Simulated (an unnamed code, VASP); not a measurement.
Zr2PdC2: VASP beside the unnamed code

```
Zr Pd C
1.0
    -1.84916    1.84916    4.48584
     1.84916   -1.84916    4.48584
     1.84916    1.84916   -4.48584
Zr Pd C
2 1 2
Direct
  0.37110 0.37110 0.00000
  0.62890 0.62890 0.00000
  0.00000 0.00000 0.00000
  0.25000 0.75000 0.50000
  0.75000 0.25000 0.50000
```

Alike in both runs: task relaxation of cell and atoms; functional PBE; k mesh 6 × 6 × 6; occupations gaussian, width 0.1 eV; no spin polarisation.

|  | VASP | unnamed code |
| --- | --- | --- |
| version | VASP 6.6.1 | unnamed code |
| potentials or method | VASP PAW PBE potentials, release 64 (Zr_sv, Pd, C), cutoff 600 eV | scalar-relativistic, plane waves, PAW |
| valence electrons in the cell | 42 | 50 |

```csv
,VASP,unnamed code,unnamed code less VASP
"gap on the k mesh at the Fermi level, each at its own relaxed structure (eV)",none,none,-
relaxed volume (Å³/atom),16.30,16.29,-0.014
relaxed cell length with the largest relative difference (Å),5.593,5.603,+0.0103
```

A gap of «none» marks a metal or a gap that the smearing closes. VASP's potentials hold 42 valence electrons a cell and the unnamed code's 50, so a difference there can come from the potentials and not from the codes.

The k mesh is coarse, so the values compare programs but aren't converged. Noted on VASP's run: the volume moved by over 15 %.

Run times:

|  | VASP | unnamed code |
| --- | --- | --- |
| wall time | not given | 46 s |
| run on | 1 core | 1 thread |
| processor | Intel Xeon 6975P-C (Granite Rapids) | Arm Neoverse V1 |
| launch command | `mpirun -np 1 vasp_std > vasp.out` | `dft run input.yaml --threads 1 --pin off --max-ram 2560MiB --backend cpu --events-out ev --progress --plain --runs-dir out` |

Each run was timed once on a shared host, so it is rough. The unnamed code's time covers its whole relaxation, of 10 steps. The unnamed code was a development build. These times show the scale of the cost.
